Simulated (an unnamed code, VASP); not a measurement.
CdSe in VASP and in the unnamed code

```
Cd Se
1.0
     4.30000    0.00000    0.00000
    -2.15000    3.72391    0.00000
     0.00000    0.00000    7.02000
Cd Se
2 2
Cartesian
  0.0000 2.4826 0.0000
  2.1500 1.2413 3.5100
  0.0000 2.4826 2.7027
  2.1500 1.2413 6.2127
```

Alike in both runs: task single point; functional r2SCAN; dispersion rVV10; k mesh 6 × 6 × 4; occupations gaussian, width 0.1 eV; no spin polarisation.

```csv
,VASP,unnamed code
version,VASP 6.6.1,unnamed code
potentials or method,"VASP PAW PBE potentials, release 64 (Cd, Se)","scalar-relativistic, plane waves, PAW"
plane-wave cutoff (eV),550,500
valence electrons in the cell,36,72
```

|  | VASP | unnamed code | unnamed code less VASP |
| --- | --- | --- | --- |
| gap on the k mesh at the Fermi level (eV) | 1.13 | 1.14 | +0.010 |
| least direct gap on the mesh (eV) | 1.13 | 1.14 | +0.010 |
| pressure (GPa) | 1.1 | 0.7 | -0.39 |
| traceless stress, the component that is largest in VASP (GPa) | -1.43 | -1.38 | +0.045 |
| rms of the force components (eV/Å) | 0.167 | 0.162 | -0.0052 |

VASP's potentials were made for PBE, not for r2SCAN. Atom by atom the forces differ by 0.005 eV/Å (rms over components). VASP's potentials hold 36 valence electrons a cell and the unnamed code's 72, so a difference there can come from the potentials and not from the codes.

How long it took:

- unnamed code: 22 s of wall time on 1 thread of an Intel Xeon at 2.7 GHz, started by `dft run input.yaml --threads 1 --pin off --max-ram 3072MiB --backend cpu --events-out ev --progress --plain --runs-dir out`.

Each time is that of a single run on a shared host, so it is rough. A run may also have computed things that aren't shown. The unnamed code was a development build.
